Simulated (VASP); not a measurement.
# TaO2 in VASP: notebook

The runs below take TaO2 through single point, with PBE+D3(BJ).

Everything below comes from runs of VASP 6.6.1. Logs are shortened: lines on timing, memory, paths and dates and some standing lists are left out, and cuts for length are marked.

### 1 The cell of the first run

The cell holds a slab with vacuum, 3 atoms: a = 2.966 Å, b = 2.966 Å, c = 32.000 Å, α = 90.00°, β = 90.00°, γ = 120.00°.

### 2 Single point, PBE+D3(BJ)

Contents of INCAR:

```
SYSTEM = TaO2
PREC = Accurate
ENCUT = 520
EDIFF = 1E-6
ISMEAR = 0
SIGMA = 0.1
LREAL = .FALSE.
LASPH = .TRUE.
NELM = 120
ALGO = Normal
ISIF = 2
LWAVE = .FALSE.
LCHARG = .FALSE.
LDIPOL = .TRUE.
IDIPOL = 3
DIPOL = 0.5 0.5 0.500
GGA = PE
IVDW = 12
NBANDS = 18
GGA_COMPAT = .FALSE.
NELMDL = -8
```

Contents of KPOINTS:

```
Automatic mesh
0
G
  18 18 1
  0 0 0
```

Contents of POSCAR:

```
TaO2
1.0
    2.9660000000      0.0000000000      0.0000000000
   -1.4830000000      2.5686313476      0.0000000000
    0.0000000000      0.0000000000     32.0000000000
Ta O
1 2
Direct
    0.0000000000      0.0000000000      0.5000000000
    0.3333333333      0.6666666667      0.5350468750
    0.3333333333      0.6666666667      0.4649531250
```

Potentials or basis: VASP PAW PBE potentials, release 64 (Ta_pv, O).

The run is started by

```sh
cat potpaw_PBE.64/Ta_pv/POTCAR potpaw_PBE.64/O/POTCAR > POTCAR
mpirun -np 1 vasp_std > vasp.out
```

OUTCAR:

```text
SYSTEM = TaO2
   PREC = Accurate
   ENCUT = 520
   EDIFF = 1E-6
   ISMEAR = 0
   LREAL = .FALSE.
   LASPH = .TRUE.
   NELM = 120
   ISIF = 2
   GGA = PE
   IVDW = 12
   NELMDL = -8
 IVDW          = 12

 ion  position               nearest neighbor table
   1  0.000  0.000  0.500-   2 2.05   3 2.05   2 2.05   3 2.05   2 2.05   3 2.05
   2  0.333  0.667  0.535-   1 2.05   1 2.05   1 2.05
   3  0.333  0.667  0.465-   1 2.05   1 2.05   1 2.05

  LATTYP: Found a hexagonal cell.
 ALAT       =     2.9660000000
 C/A-ratio  =    10.7889413351

  Lattice vectors:

 A1 = (   2.9660000000,   0.0000000000,   0.0000000000)
 A2 = (  -1.4830000000,   2.5686313476,   0.0000000000)
 A3 = (   0.0000000000,   0.0000000000,  32.0000000000)

Analysis of symmetry for initial positions (statically):
=====================================================================
 Subroutine PRICEL returns:
 Original cell was already a primitive cell.

 Routine SETGRP: Setting up the symmetry group for a
 hexagonal supercell.

 Subroutine GETGRP returns: Found 12 space group operations
 (whereof 12 operations were pure point group operations)
 out of a pool of 24 trial point group operations.

The static configuration has the point symmetry D_3h.

Analysis of symmetry for dynamics (positions and initial velocities):
=====================================================================
 Subroutine PRICEL returns:
 Original cell was already a primitive cell.

 Routine SETGRP: Setting up the symmetry group for a
 hexagonal supercell.

 Subroutine GETGRP returns: Found 12 space group operations
 (whereof 12 operations were pure point group operations)
 out of a pool of 24 trial point group operations.

The dynamic configuration has the point symmetry D_3h.

 Subroutine INISYM returns: Found 12 space group operations
 (whereof 12 operations are pure point group operations),
 and found     1 'primitive' translations

----------------------------------------------------------------------------------------

                                     Primitive cell

  volume of cell :     243.7939

  direct lattice vectors                    reciprocal lattice vectors
     2.966000000  0.000000000  0.000000000     0.337154417  0.194656193  0.000000000
    -1.483000000  2.568631348  0.000000000     0.000000000  0.389312387  0.000000000
     0.000000000  0.000000000 32.000000000     0.000000000  0.000000000  0.031250000

  length of vectors
     2.966000000  2.966000000 32.000000000     0.389312387  0.389312387  0.031250000

  position of ions in fractional coordinates (direct lattice)
     0.000000000  0.000000000  0.500000000
     0.333333333  0.666666667  0.535046875
     0.333333333  0.666666667  0.464953125

  ion indices of the primitive-cell ions
   primitive index   ion index
                 1           1
                 2           2
                 3           3

----------------------------------------------------------------------------------------

 KPOINTS: Automatic mesh

Automatic generation of k-mesh.
 Grid dimensions read from file:
 generate k-points for:   18   18    1

 Generating k-lattice:

  Cartesian coordinates                     Fractional coordinates (reciprocal lattice)
     0.018730801  0.010814233  0.000000000     0.055555556  0.000000000  0.000000000
     0.000000000  0.021628466  0.000000000     0.000000000  0.055555556  0.000000000
     0.000000000  0.000000000  0.031250000     0.000000000  0.000000000  1.000000000

  Length of vectors
     0.021628466  0.021628466  0.031250000

  Shift w.r.t. Gamma in fractional coordinates (k-lattice)
     0.000000000  0.000000000  0.000000000

 Subroutine IBZKPT returns following result:
 ===========================================

 Found     37 irreducible k-points:

 Following reciprocal coordinates:
            Coordinates               Weight
  0.000000  0.000000  0.000000      1.000000
  0.055556 -0.000000  0.000000      6.000000
  0.111111 -0.000000  0.000000      6.000000
  0.166667 -0.000000  0.000000      6.000000
  0.222222 -0.000000  0.000000      6.000000
  0.277778 -0.000000  0.000000      6.000000
[... 16 lines left out ...]
  0.333333  0.111111  0.000000     12.000000
  0.388889  0.111111  0.000000     12.000000
 [... further k-points ...]
   k-points           NKPTS =     37   k-points in BZ     NKDIM =     37   number of bands    NBANDS=     18
   number of dos      NEDOS =    301   number of ions     NIONS =      3
   total plane-waves  NPLWV = 138240
   dimension x,y,z NGX =    24 NGY =   24 NGZ =  240
   dimension x,y,z NGXF=    48 NGYF=   48 NGZF=  480
   ions per type =               1   2
   NGX,Y,Z   is equivalent  to a cutoff of  13.45, 13.45, 12.47 a.u.
   NGXF,Y,Z  is equivalent  to a cutoff of  26.90, 26.90, 24.94 a.u.
 SYSTEM =  TaO2
   PREC   = accura    normal or accurate (medium, high low for compatibility)
   ISTART =      0    job   : 0-new  1-cont  2-samecut
   ICHARG =      2    charge: 1-file 2-atom 10-const
   ISPIN  =      1    spin polarized calculation?
   LNONCOLLINEAR =      F non collinear calculations
   LSORBIT =      F    spin-orbit coupling
   LASPH  =      T    aspherical Exc in radial PAW
   ENCUT  =  520.0 eV  38.22 Ry    6.18 a.u.   5.51  5.51 59.50*2*pi/ulx,y,z
   NELM   =    120;   NELMIN=  2; NELMDL= -8     # of ELM steps
   EDIFF  = 0.1E-05   stopping-criterion for ELM
   LREAL  =      F    real-space projection
   EDIFFG = 0.1E-04   stopping-criterion for IOM
   NSW    =      0    number of steps for IOM
   IBRION =     -1    ionic relax: 0-MD 1-quasi-New 2-CG
   NFREE  =      0    steps in history (QN), initial steepest desc. (CG)
   ISIF   =      2    stress and relaxation
   ISYM   =      2    0-nonsym 1-usesym 2-fastsym
   POTIM  = 0.5000    time-step for ionic-motion
   TEBEG  =    0.0;   TEEND  =   0.0 temperature during run
   PSTRESS=    0.0 pullay stress
   NELECT =      23.0000    total number of electrons
   NUPDOWN=      -1.0000    fix difference up-down
   EMIN   =  10.00;   EMAX   =-10.00  energy-range for DOS
   EFERMI =   0.00;   METHOD = LEGACY
   ISMEAR =     0;   SIGMA  =   0.10  broadening in eV -4-tet -1-fermi 0-gaus
   EFERMI_NEDOS =   21; number of points for ismear=-14 and -15
   IALGO  =     38    algorithm
   IMIX   =      4    mixing-type and parameters
     AMIX     =   0.40;   BMIX     =  1.00
     AMIX_MAG =   1.60;   BMIX_MAG =  1.00
  volume/ion in A,a.u.               =      81.26       548.40
  Fermi-wavevector in a.u.,A,eV,Ry     =   0.745263  1.408344  7.556915  0.555418
  Thomas-Fermi vector in A             =   1.840809
   LORBIT       =      0    0 simple, 1 ext, 2 COOP (PROOUT), +10 PAW based schemes
   GGA     = PE    functional components
   LHFCALC =     F    Hartree Fock is set to
   AEXX    =    0.0000 exact exchange contribution
   IVDW    =    12    specifies the selected vdW correction
   LEPSILON=     F    determine dielectric tensor
   LRPA    =     F    only Hartree local field effects (RPA)
 non-spin polarized calculation
 Gauss-broadening in eV      SIGMA  =   0.10
  energy-cutoff  :      520.00
  volume of cell :      243.79
 maximum number of plane-waves:      6695
 NGX is ok and might be reduce to    24
   NGX = 11   NGY = 11   NGZ =119

 dipolmoment           0.000000      0.000000      0.000000 electrons x Angstroem

 number of electron      22.9999999 magnetization

 dipolmoment           0.000000      0.000000     -0.000000 electrons x Angstroem

 Free energy of the ion-electron system (eV)
  ---------------------------------------------------
  ext. energy  EPLUGINS =         0.00000000
  ---------------------------------------------------
  free energy    TOTEN  =       -28.51016022 eV

  energy without entropy =      -28.49821419  energy(sigma->0) =      -28.50418721

 E-fermi :  -4.9687     XC(G=0):  -1.9583

 val. band max:       -5.0211296020   @ k =   0.3333   0.0556   0.0000
 cond. band min:      -4.9532510712   @ k =   0.4444   0.1111   0.0000
 fundamental gap:      0.0678785308
 Fermi energy:        -4.9686726564

 k-point     1 :       0.0000    0.0000    0.0000
  band No.  band energies     occupation
      1     -40.2990      2.00000
      2     -39.6675      2.00000
      3     -39.6675      2.00000
      4     -25.3595      2.00000
      5     -22.8632      2.00000
      6     -11.9646      2.00000
[... 10 lines left out ...]
     17      -0.4102      0.00000
     18       1.0960      0.00000

 k-point     2 :       0.0556   -0.0000    0.0000
  band No.  band energies     occupation
      1     -40.2915      2.00000
      2     -39.7040      2.00000
      3     -39.6745      2.00000
      4     -25.3096      2.00000
      5     -22.8841      2.00000
      6     -11.9065      2.00000
[... 10 lines left out ...]
     17      -0.3225      0.00000
     18       1.1952      0.00000

 k-point     3 :       0.1111   -0.0000    0.0000
  band No.  band energies     occupation
      1     -40.2699      2.00000
      2     -39.8079      2.00000
      3     -39.6945      2.00000
      4     -25.1682      2.00000
      5     -22.9441      2.00000
      6     -11.7519      2.00000
[... 10 lines left out ...]
     17      -0.0747      0.00000
     18       1.4472      0.00000

 k-point     4 :       0.1667   -0.0000    0.0000
  band No.  band energies     occupation
      1     -40.2365      2.00000
      2     -39.9631      2.00000
      3     -39.7251      2.00000
      4     -24.9584      2.00000
      5     -23.0359      2.00000
      6     -11.6195      2.00000
[... 375 lines left out ...]
      4     -24.1710      2.00000
      5     -23.4054      2.00000
      6     -11.8764      2.00000
[... 10 lines left out ...]
     17       3.2289      0.00000
     18       3.7614      0.00000

 k-point    23 :       0.3333    0.1111    0.0000
  band No.  band energies     occupation
      1     -40.6247      2.00000
      2     -40.0649      2.00000
      3     -39.9417      2.00000
      4     -24.0075      2.00000
      5     -23.4896      2.00000
      6     -11.8783      2.00000
[... 10 lines left out ...]
     17       4.2527      0.00000
     18       4.5406      0.00000

 k-point    24 :       0.3889    0.1111    0.0000
  band No.  band energies     occupation
      1     -40.7006      2.00000
      2     -40.0435      2.00000
      3     -39.9672      2.00000
      4     -23.9044      2.00000
      5     -23.5443      2.00000
      6     -11.8414      2.00000
[... 10 lines left out ...]
     17       5.2890      0.00000
     18       5.3566      0.00000

 [... further k-points ...]

------------------------ aborting loop because EDIFF is reached ----------------------------------------

 vacuum level on the upper side and lower side of the slab       (xc-potential included)        -0.007        -0.007

 Edisp (eV)   -0.42776

 E8    (eV) :    -0.1935

  FORCE on cell =-STRESS in cart. coord.  units (eV):
  Direction    XX          YY          ZZ          XY          YZ          ZX
  --------------------------------------------------------------------------------------
  -------------------------------------------------------------------------------------
  Total       1.66746     1.66746     4.43832     0.00000     0.00000     0.00000
  in kB      10.95829    10.95829    29.16800     0.00000     0.00000     0.00000
  external pressure =       17.03 kB  Pullay stress =        0.00 kB

 VOLUME and BASIS-vectors are now :
 -----------------------------------------------------------------------------
  energy-cutoff  :      520.00
  volume of cell :      243.79
      direct lattice vectors                 reciprocal lattice vectors
     2.966000000  0.000000000  0.000000000     0.337154417  0.194656193  0.000000000
    -1.483000000  2.568631348  0.000000000     0.000000000  0.389312387  0.000000000
     0.000000000  0.000000000 32.000000000     0.000000000  0.000000000  0.031250000

 POSITION                                       TOTAL-FORCE (eV/Angst)
 -----------------------------------------------------------------------------------
      0.00000      0.00000     16.00000        -0.000000      0.000000      0.000000
     -0.00000      1.71242     17.12150         0.000000     -0.000000      2.002557
     -0.00000      1.71242     14.87850         0.000000     -0.000000     -2.002557
 -----------------------------------------------------------------------------------
    total drift:                                0.000000     -0.000000     -0.000000

  FREE ENERGIE OF THE ION-ELECTRON SYSTEM (eV)
  ---------------------------------------------------
  free  energy   TOTEN  =       -28.9379233360 eV

  energy  without entropy=      -28.9259773057  energy(sigma->0) =      -28.93195032

 vacuum level on the upper side and lower side of the slab         1.538         1.538
```

Wall time 6.9 min (1 thread of Intel Xeon 8259CL, shared host); peak memory 0.47 GiB.

Results:

```yaml
Free_energy: -28.9379 eV
Largest_force: 2.003 eV/Å
Band_gap_on_the_k_mesh: zero (an odd number of electrons rules out a gap without spin polarisation)
Dispersion_energy_per_atom: -0.143 eV
```

Forces on the atoms (eV/Å):
```
Ta   0.000  0.000  0.000
O    0.000  0.000  2.003
O    0.000  0.000 -2.003
```

Caveat: spin-orbit coupling is left out, which moves the levels of the heavy elements; an odd number of electrons without spin polarisation forces a metal; a magnetic or distorted state may lie lower.

### 3 Single point, PBE+D3(BJ)

Contents of INCAR:

```
  PREC = Accurate
  ENCUT = 520
  EDIFF = 1E-6
  ISMEAR = 0
  SIGMA = 0.1
  LREAL = F
  LASPH = T
  NELM = 120
  ALGO = Normal
  ISIF = 2
  LWAVE = F
  LCHARG = F
  LDIPOL = T
  IDIPOL = 3
  DIPOL = 0.5 0.5 0.500
  GGA = PE
  IVDW = 12
  NBANDS = 18
  GGA_COMPAT = F
  NELMDL = -8
```

Contents of KPOINTS:

```
regular mesh
0
Gamma
  18 18 1
```

Contents of POSCAR:

```
TaO2
1.0
    2.9660000000      0.0000000000      0.0000000000
   -1.4830000000      2.5686313476      0.0000000000
    0.0000000000      0.0000000000     32.0000000000
Ta O
1 2
Direct
    0.0000000000      0.0000000000      0.5000000000
    0.3333333333      0.6666666667      0.5388906250
    0.3333333333      0.6666666667      0.4611093750
```

Potentials or basis: VASP PAW PBE potentials, release 64 (Ta_pv, O).

The run is started by

```sh
cat potpaw_PBE.64/Ta_pv/POTCAR potpaw_PBE.64/O/POTCAR > POTCAR
mpirun -np 1 vasp_std > vasp.out
```

Run time: 6.5 min. Hardware: 1 thread of Intel Xeon 8259CL, shared host; peak memory 0.47 GiB.

It converged, with:

| Property | Result |
| --- | --- |
| Free energy | -28.9786 eV |
| Largest force | 1.387 eV/Å |
| Band gap on the k mesh | zero (an odd number of electrons rules out a gap without spin polarisation) |
| Dispersion energy per atom | -0.141 eV |

Forces in eV/Å, atoms in the order of the input:
```
Ta   0.000  0.000  0.000
O    0.000  0.000 -1.387
O    0.000  0.000  1.387
```

Levels at points of the mesh, in eV from the Fermi level:
```csv
k point,band 9,band 10,band 11,band 12,band 13,band 14
"(0.00, 0.00, 0.00)",-3.17,-3.17,-2.20,1.63,3.50,3.50
"(0.50, 0.00, 0.00)",-4.48,-2.88,-2.18,0.17,4.67,4.94
```

Caveat: spin-orbit coupling is left out, which moves the levels of the heavy elements; an odd number of electrons without spin polarisation forces a metal; a magnetic or distorted state may lie lower.
